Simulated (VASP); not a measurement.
# W in VASP: a series of runs

Aim: see how the results for W move with the level of theory and the settings. Levels: PBEsol+U, revPBE+U, LDA, r2SCAN. Tasks: single point, elastic constants.

Everything below comes from runs of VASP 6.6.1. Logs are shortened: lines on timing, memory, paths and dates and some standing lists are left out, and cuts for length are marked.

## (1) The cell of the first run

It takes space group Fm-3m (No. 225, cubic). The conventional cell has a = 3.949 Å, b = 3.949 Å, c = 3.949 Å, α = 90.00°, β = 90.00°, γ = 90.00°. W (site symmetry m-3m) has 12 W at 2.79 Å within 3.7 Å.

This isn't the form of W at room conditions, which is bcc.

## (2) Single point, PBEsol+U, non-collinear spin, zero start, spin-orbit coupling (15.39 Å³/atom)

The input, INCAR:

```
SYSTEM = W
PREC = Accurate
ENCUT = 500
EDIFF = 1E-6
ISMEAR = 1
SIGMA = 0.05
LREAL = .FALSE.
LASPH = .TRUE.
NELM = 200
ALGO = Normal
ISIF = 2
LWAVE = .FALSE.
LCHARG = .FALSE.
MAGMOM = 0 0 0
LORBIT = 11
LSORBIT = .TRUE.
GGA_COMPAT = .FALSE.
LORBMOM = .TRUE.
LMAXMIX = 4
LDAU = .TRUE.
LDAUTYPE = 2
LDAUL = 2
LDAUU = 5
LDAUJ = 0
LDAUPRINT = 1
GGA = PS
NBANDS = 25
```

The input, KPOINTS:

```
Automatic mesh
0
G
  8 8 8
  0 0 0
```

The input, POSCAR:

```
W
1.0
    0.0000000000      1.9743553150      1.9743553150
    1.9743553150      0.0000000000      1.9743553150
    1.9743553150      1.9743553150      0.0000000000
W
1
Direct
    0.0000000000      0.0000000000      0.0000000000
```

Potentials or basis: VASP PAW PBE potentials, release 64 (W_sv).

Launch:

```sh
cat potpaw_PBE.64/W_sv/POTCAR > POTCAR
mpirun -np 1 vasp_ncl > vasp.out
```

OUTCAR:

```text
SYSTEM = W
   PREC = Accurate
   ENCUT = 500
   EDIFF = 1E-6
   ISMEAR = 1
   LREAL = .FALSE.
   LASPH = .TRUE.
   NELM = 200
   ISIF = 2
   LORBIT = 11
   LSORBIT = .TRUE.
   GGA = PS

 ion  position               nearest neighbor table
   1  0.000  0.000  0.000-

  LATTYP: Found a face centered cubic cell.
 ALAT       =     3.9487106300

  Lattice vectors:

 A1 = (   0.0000000000,   1.9743553150,   1.9743553150)
 A2 = (   1.9743553150,   0.0000000000,   1.9743553150)
 A3 = (   1.9743553150,   1.9743553150,   0.0000000000)

Analysis of symmetry for initial positions (statically):
=====================================================================
 Subroutine PRICEL returns:
 Original cell was already a primitive cell.

 Routine SETGRP: Setting up the symmetry group for a
 face centered cubic supercell.

 Subroutine GETGRP returns: Found 48 space group operations
 (whereof 48 operations were pure point group operations)
 out of a pool of 48 trial point group operations.

The static configuration has the point symmetry O_h .

Analysis of symmetry for dynamics (positions and initial velocities):
=====================================================================
 Subroutine PRICEL returns:
 Original cell was already a primitive cell.

 Routine SETGRP: Setting up the symmetry group for a
 face centered cubic supercell.

 Subroutine GETGRP returns: Found 48 space group operations
 (whereof 48 operations were pure point group operations)
 out of a pool of 48 trial point group operations.

The dynamic configuration has the point symmetry O_h .

Analysis of structural, dynamic, and magnetic symmetry:
=====================================================================
 Subroutine PRICEL returns:
 Original cell was already a primitive cell.

 Routine SETGRP: Setting up the symmetry group for a
 face centered cubic supercell.

 Subroutine GETGRP returns: Found 48 space group operations
 (whereof 48 operations were pure point group operations)
 out of a pool of 48 trial point group operations.

The overall configuration has the point symmetry O_h .

 Subroutine INISYM returns: Found 48 space group operations
 (whereof 48 operations are pure point group operations),
 and found     1 'primitive' translations

----------------------------------------------------------------------------------------

                                     Primitive cell

  volume of cell :      15.3924

  direct lattice vectors                    reciprocal lattice vectors
     0.000000000  1.974355315  1.974355315    -0.253247223  0.253247223  0.253247223
     1.974355315  0.000000000  1.974355315     0.253247223 -0.253247223  0.253247223
     1.974355315  1.974355315  0.000000000     0.253247223  0.253247223 -0.253247223

  length of vectors
     2.792160063  2.792160063  2.792160063     0.438637056  0.438637056  0.438637056

  position of ions in fractional coordinates (direct lattice)
     0.000000000  0.000000000  0.000000000

  ion indices of the primitive-cell ions
   primitive index   ion index
                 1           1

----------------------------------------------------------------------------------------

 KPOINTS: Automatic mesh

Automatic generation of k-mesh.
 Grid dimensions read from file:
 generate k-points for:    8    8    8

 Generating k-lattice:

  Cartesian coordinates                     Fractional coordinates (reciprocal lattice)
    -0.031655903  0.031655903  0.031655903     0.125000000  0.000000000  0.000000000
     0.031655903 -0.031655903  0.031655903     0.000000000  0.125000000  0.000000000
     0.031655903  0.031655903 -0.031655903     0.000000000  0.000000000  0.125000000

  Length of vectors
     0.054829632  0.054829632  0.054829632

  Shift w.r.t. Gamma in fractional coordinates (k-lattice)
     0.000000000  0.000000000  0.000000000

 Subroutine IBZKPT returns following result:
 ===========================================

 Found     29 irreducible k-points:

 Following reciprocal coordinates:
            Coordinates               Weight
  0.000000  0.000000  0.000000      1.000000
  0.125000  0.000000  0.000000      8.000000
  0.250000  0.000000  0.000000      8.000000
[... 62 lines left out ...]
  Fermi-wavevector in a.u.,A,eV,Ry     =   1.586167  2.997421 34.231241  2.515925
  Thomas-Fermi vector in A             =   2.685520
   LORBIT       =     11    0 simple, 1 ext, 2 COOP (PROOUT), +10 PAW based schemes
 LDA+U is selected, type is set to LDAUTYPE =  2
   angular momentum for each species LDAUL =     2
   U (eV)           for each species LDAUU =   5.0
   J (eV)           for each species LDAUJ =   0.0
   GGA     = PS    functional components
   LHFCALC =     F    Hartree Fock is set to
   AEXX    =    0.0000 exact exchange contribution
   IVDW    =     0    specifies the selected vdW correction
   LEPSILON=     F    determine dielectric tensor
   LRPA    =     F    only Hartree local field effects (RPA)
 Methfessel and Paxton  Order N= 1 SIGMA  =   0.05
  energy-cutoff  :      500.00
  volume of cell :       15.39
 maximum number of plane-waves:       798
   NGX = 11   NGY = 11   NGZ = 11

 number of electron      14.0000000 magnetization       0.0000000      0.0000000      0.0000000

 number of electron      13.9999995 magnetization      -0.0000000      0.0000000      0.0000000

atom =   1  type =  1  l = 2

 onsite density matrix

spin component  1

  0.3784  0.0000  0.0000  0.0000  0.0000     -0.0000  0.0000 -0.0000 -0.0000  0.0843
  0.0000  0.3784  0.0000 -0.0000 -0.0000     -0.0000 -0.0000  0.0000  0.0591 -0.0000
  0.0000  0.0000  0.2787  0.0000  0.0000      0.0000 -0.0000 -0.0000  0.0000  0.0000
  0.0000 -0.0000  0.0000  0.3784  0.0000      0.0000 -0.0591 -0.0000 -0.0000 -0.0000
  0.0000 -0.0000  0.0000  0.0000  0.2787     -0.0843  0.0000 -0.0000  0.0000 -0.0000
[... 19 lines left out ...]
  0.3784  0.0000  0.0000  0.0000 -0.0000     -0.0000 -0.0000  0.0000  0.0000 -0.0843
  0.0000  0.3784  0.0000 -0.0000 -0.0000      0.0000 -0.0000 -0.0000 -0.0591  0.0000
  0.0000  0.0000  0.2787  0.0000  0.0000     -0.0000  0.0000 -0.0000 -0.0000 -0.0000
  0.0000 -0.0000  0.0000  0.3784  0.0000     -0.0000  0.0591  0.0000 -0.0000  0.0000
 -0.0000 -0.0000  0.0000  0.0000  0.2787      0.0843 -0.0000  0.0000 -0.0000 -0.0000

 occupancies and eigenvectors

  o =  0.2278  v =  0.0756  0.0426 -0.0085  0.0100 -0.0000 -0.0264  0.2615  0.0288  0.0030 -0.0000      0.0000 -0.0100  0.8593  0.0690 -0.1880  0.0000  0.0030  0.1602 -0.3372 -0.0656
  o =  0.2278  v =  0.0106 -0.2211  0.0504 -0.1508 -0.0000  0.0869  0.0523 -0.3750 -0.0176  0.1002      0.0000  0.1105  0.1654 -0.3080 -0.0264 -0.0403 -0.0176 -0.7595 -0.0629  0.2161
  o =  0.2278  v =  0.0691  0.2531  0.0049  0.0101 -0.0000  0.3396 -0.0406 -0.0108 -0.0017 -0.0690      0.0000  0.0176 -0.0173 -0.0865 -0.1718  0.0277 -0.0017  0.2390 -0.0285  0.8443
  o =  0.2278  v = -0.3458  0.0531  0.0007 -0.0004  0.0000  0.0648  0.2389 -0.0073 -0.0002 -0.0107      0.0000  0.0047  0.1896 -0.0116  0.8597  0.0043 -0.0002  0.0595  0.1069  0.1610
  o =  0.2603  v =  0.4082  0.4081  0.0000  0.0108 -0.0000 -0.4081  0.4082  0.0000 -0.0000 -0.0000      0.0000  0.0108  0.0000 -0.4081  0.0000 -0.0108 -0.0000  0.0000  0.4082  0.0000
  o =  0.2603  v = -0.4082  0.4081  0.0000  0.0108 -0.0000 -0.4081 -0.4082  0.0000 -0.0000 -0.0000      0.0000  0.0108 -0.0000 -0.4081 -0.0000 -0.0108 -0.0000  0.0000 -0.4082  0.0000
  o =  0.4884  v =  0.2583 -0.0509 -0.0677  0.3884  0.0000  0.0412  0.3166 -0.1483 -0.0972  0.2118      0.0000 -0.0374 -0.3106 -0.0921  0.1558  0.3510 -0.0972  0.0498 -0.5749 -0.0249
  o =  0.4884  v = -0.0000 -0.2331 -0.1570  0.4219  0.0000 -0.4073 -0.3046 -0.2172 -0.2253  0.1329      0.0000 -0.2015  0.2122  0.1741  0.0000  0.2203 -0.2253  0.0205  0.3046  0.2457
  o =  0.4884  v = -0.5719  0.3475 -0.0270  0.2594 -0.0000  0.2166  0.3466 -0.1025 -0.0387  0.1354      0.0000 -0.0349 -0.0422  0.1309 -0.3451  0.2245 -0.0387 -0.1667  0.2253 -0.1307
  o =  0.4884  v =  0.3777  0.5611  0.0055  0.1271  0.0000  0.2998 -0.4019 -0.0538  0.0078  0.0602      0.0000 -0.0273  0.1484  0.2612  0.2279  0.0999  0.0078 -0.2864  0.0242 -0.1809

 number of electron      13.9999995 magnetization      -0.0000000     -0.0000000      0.0000000

 Free energy of the ion-electron system (eV)
  ---------------------------------------------------
  ext. energy  EPLUGINS =         0.00000000
  ---------------------------------------------------
  free energy    TOTEN  =        -8.76627390 eV

  energy without entropy =       -8.76562833  energy(sigma->0) =       -8.76605871

 E-fermi :  12.0174     XC(G=0): -13.9309

 val. band max:       11.9293154656   @ k =  -0.3750   0.1250   0.0000
 cond. band min:      12.0249545184   @ k =   0.5000   0.1250   0.0000
 fundamental gap:      0.0956390528
 Fermi energy:        12.0174230091

 k-point     1 :       0.0000    0.0000    0.0000
  band No.  band energies     occupation
      1     -62.3870      1.00000
      2     -62.3870      1.00000
      3     -32.0240      1.00000
      4     -32.0240      1.00000
      5     -23.0073      1.00000
      6     -23.0073      1.00000
[... 661 lines left out ...]
     24      27.5870      0.00000
     25      29.4620      0.00000

 [... further k-points ...]

------------------------ aborting loop because EDIFF is reached ----------------------------------------

  FORCE on cell =-STRESS in cart. coord.  units (eV):
  Direction    XX          YY          ZZ          XY          YZ          ZX
  --------------------------------------------------------------------------------------
  -------------------------------------------------------------------------------------
  Total        3.0126895      3.0126895      3.0126895      0.0000000     -0.0000000      0.0000000
  in kB      313.5877050    313.5877050    313.5877050      0.0000000     -0.0000000      0.0000000
  external PRESSURE =     313.5877050 kB  Pullay stress =       0.0000000 kB

 VOLUME and BASIS-vectors are now :
 -----------------------------------------------------------------------------
  energy-cutoff  :      500.00
  volume of cell :       15.39
      direct lattice vectors                 reciprocal lattice vectors
     0.000000000  1.974355315  1.974355315    -0.253247223  0.253247223  0.253247223
     1.974355315  0.000000000  1.974355315     0.253247223 -0.253247223  0.253247223
     1.974355315  1.974355315  0.000000000     0.253247223  0.253247223 -0.253247223

 POSITION                                       TOTAL-FORCE (eV/Angst)
 -----------------------------------------------------------------------------------
      0.00000      0.00000      0.00000        -0.000000      0.000000      0.000000
 -----------------------------------------------------------------------------------
    total drift:                                0.000000      0.000000      0.000000

  FREE ENERGIE OF THE ION-ELECTRON SYSTEM (eV)
  ---------------------------------------------------
  free  energy   TOTEN  =        -8.7662738952 eV

  energy  without entropy=       -8.7656283325  energy(sigma->0) =       -8.76605871

 orbital moment (x)

 # of ion     p       d       tot
 ----------------------------------------
  1         0.000   0.000   0.000
 ----------------------------------------
            0.000   0.000   0.000

 orbital moment (y)

 # of ion     p       d       tot
 ----------------------------------------
  1         0.000   0.000   0.000
 ----------------------------------------
            0.000   0.000   0.000

 orbital moment (z)

 # of ion     p       d       tot
 ----------------------------------------
  1         0.000   0.000   0.000
 ----------------------------------------
            0.000   0.000   0.000

 Spin-Orbit-Coupling matrix elements

 Ion:    1  E_soc:     -1.9453919
 l=   1
     0.0000000    -0.2353370    -0.2353370
    -0.2353370     0.0000000    -0.2353370
    -0.2353370    -0.2353370     0.0000000
 l=   2
     0.0000000    -0.0225811     0.0000000    -0.0225811    -0.0663139
    -0.0225811     0.0000000    -0.0497354    -0.0225811    -0.0165785
     0.0000000    -0.0497354     0.0000000    -0.0497354     0.0000000
    -0.0225811    -0.0225811    -0.0497354     0.0000000    -0.0165785
    -0.0663139    -0.0165785     0.0000000    -0.0165785     0.0000000
 l=   3
     0.0000000     0.0000000     0.0000000     0.0000000     0.0000000     0.0000000     0.0000000
     0.0000000     0.0000000     0.0000000     0.0000000     0.0000000     0.0000000     0.0000000
     0.0000000     0.0000000     0.0000000     0.0000000     0.0000000     0.0000000     0.0000000
     0.0000000     0.0000000     0.0000000     0.0000000     0.0000000     0.0000000     0.0000000
     0.0000000     0.0000000     0.0000000     0.0000000     0.0000000     0.0000000     0.0000000
     0.0000000     0.0000000     0.0000000     0.0000000     0.0000000     0.0000000     0.0000000
     0.0000000     0.0000000     0.0000000     0.0000000     0.0000000     0.0000000     0.0000000

 total charge

# of ion       s       p       d       tot
------------------------------------------
    1        2.439   6.380   3.333  12.152

 magnetization (x)

# of ion       s       p       d       tot
------------------------------------------
    1        0.000   0.000   0.000   0.000

 magnetization (y)

# of ion       s       p       d       tot
------------------------------------------
    1       -0.000   0.000   0.000   0.000

 magnetization (z)

# of ion       s       p       d       tot
------------------------------------------
    1       -0.000   0.000   0.000  -0.000
```

Wall time 19 s (1 thread of Intel Xeon Platinum 8488C (Sapphire Rapids), shared host); peak memory 0.16 GiB.

What came out:

| Property | Result |
| --- | --- |
| Free energy | -8.7663 eV |
| Pressure | 31.4 GPa |
| Net moment | 0.00 μB per cell |
| Valence electrons inside the program's atomic spheres | W 12.15 |

Moments on the atoms (μB; x, y, z):
```
W   0.00 0.00 0.00
```

Caveat: the cell stands under pressure; the PAW data sets were made with another functional, which shifts forces and pressure a little; the U is typed as a test and isn't derived for this compound.

## (3) Single point, revPBE+U, non-collinear spin, zero start, spin-orbit coupling (13.38 Å³/atom)

This run uses another cell than the first one, of 13.38 Å³/atom.

The input, INCAR:

```
SYSTEM = W
PREC     = Accurate       ! precision mode
ENCUT    = 520            ! plane-wave cutoff, eV
EDIFF    = 1E-6           ! SCF threshold, eV
ISMEAR   = -5             ! smearing method
SIGMA    = 0.05           ! smearing width, eV
LREAL    = .FALSE.        ! projectors in reciprocal space
LASPH    = .TRUE.         ! aspherical terms in the spheres
NELM     = 150            ! most SCF steps
ALGO     = Normal         ! electronic algorithm
ISIF     = 2              ! what is computed and relaxed
LWAVE    = .FALSE.        ! write WAVECAR
LCHARG   = .TRUE.         ! write CHGCAR
MAGMOM   = 0 0 0          ! initial moments
LORBIT   = 11             ! projections on sites
LSORBIT  = .TRUE.         ! spin-orbit coupling
GGA_COMPAT= .FALSE.      
LORBMOM  = .TRUE.       
LMAXMIX  = 4              ! l up to which the mixer works
LDAU     = .TRUE.         ! DFT+U
LDAUTYPE = 2            
LDAUL    = 2              ! shell
LDAUU    = 8              ! U, eV
LDAUJ    = 0            
LDAUPRINT= 1            
GGA      = RE             ! functional
LVHAR    = .TRUE.       
NBANDS   = 25             ! bands
```

The input, KPOINTS:

```
regular mesh
0
G
  11 11 11
  0 0 0
```

The input, POSCAR:

```
W
1.0
    0.0000000000      1.8844850664      1.8844850664
    1.8844850664      0.0000000000      1.8844850664
    1.8844850664      1.8844850664      0.0000000000
W
1
Direct
    0.0000000000      0.0000000000      0.0000000000
```

Potentials or basis: VASP PAW PBE potentials, release 64 (W_sv).

Launch:

```sh
cat potpaw_PBE.64/W_sv/POTCAR > POTCAR
mpirun -np 1 vasp_ncl > vasp.out
```

Run time: 64 s. Hardware: 1 thread of Intel Xeon 8259CL, shared host; peak memory 0.18 GiB.

The run converged. Its results:

- Free energy: -3.2522 eV
- Pressure: 139.4 GPa
- Net moment: 0.00 μB per cell
- Valence electrons inside the program's atomic spheres: W 12.53

Moments on the atoms (μB; x, y, z):
```
W   0.00 0.00 0.00
```

Caveat: the cell stands under pressure; the PAW data sets were made with another functional, which shifts forces and pressure a little; the U is typed as a test and isn't derived for this compound. The state reached can hang on the start; a lower one may exist.

## (4) Elastic constants, LDA (the cell strained at random)

The input, INCAR:

```
SYSTEM = W
  ALGO = Normal
  EDIFF = 1E-8
  ENCUT = 600
  GGA = CA
  IBRION = 6
  ISIF = 3
  ISMEAR = 1
  LASPH = .TRUE.
  LCHARG = .FALSE.
  LREAL = .FALSE.
  LWAVE = .FALSE.
  NELM = 60
  NFREE = 2
  NSW = 1
  POTIM = 0.015
  PREC = Accurate
  SIGMA = 0.2
```

The input, KPOINTS:

```
k-points
0
G
  8 8 8
  0 0 0
```

The input, POSCAR:

```
W
1.0
   -0.0081620000      2.0071130000      2.0121910000
    2.0750340000      0.0068860000      1.9971440000
    2.0847860000      2.0018180000     -0.0028660000
W
1
Direct
    0.0519470000     -0.0191520000     -0.0166250000
```

Potentials or basis: VASP PAW LDA potentials, release 64 (W_sv).

Launch:

```sh
cat potpaw_LDA.64/W_sv/POTCAR > POTCAR
mpirun -np 1 vasp_std > vasp.out
```

Wall time 5.2 min (1 thread of Intel Xeon Platinum 8259CL at 2.50GHz (Skylake/Cascade Lake), shared host); peak memory 0.24 GiB.

The run converged. Its results:

| Property | Result |
| --- | --- |
| Voigt bulk modulus | 248 GPa |

Elastic tensor in Voigt notation (GPa, in the Cartesian axes of the cell as first typed):
```
 210  280  285    3   -7    1
 280  -34  475    2   -2    0
 285  475  -27    4    3    1
   3    2    4 -199   -3  -13
  -7   -2    3   -3 -116   10
   1    0    1  -13   10 -127
```

Clamped-ion elastic tensor (GPa):
```
 210  280  285    3   -7    1
 280  -34  475    2   -2    0
 285  475  -27    4    3    1
   3    2    4 -199   -3  -13
  -7   -2    3   -3 -116   10
   1    0    1  -13   10 -127
```

Pressure term: the pressures along x, y and z are −10.1, −20.0 and −18.5 GPa, with shear stresses of up to 1.5 GPa, from OUTCAR's first "in kB" line. That line isn't among those quoted here. With IBRION = 6, VASP's tables follow a convention in which the nine constants of the upper-left block (C11, C12, …, C33) lack the cell's pressure, while stability, moduli and sound speeds follow from the slopes of stress against strain, which include it. So each of those nine had the mean of the pressures along its two axes added, and the others, such as C44, are unchanged. For a stress that isn't hydrostatic this is approximate, and the constants may still be off by about 9.9 GPa. That makes C11 210 GPa in place of 220, and the Voigt bulk modulus 248 GPa in place of 264.

Caveat: the cell differs from its parent crystal (the cell strained at random); the cell is under stress, which shifts elastic constants; the elastic tensor has a negative eigenvalue, so either the cell is unstable as it stands or the mesh is too thin; spin-orbit coupling is left out, which moves the levels of the heavy elements.

[end of part 1 of 2]
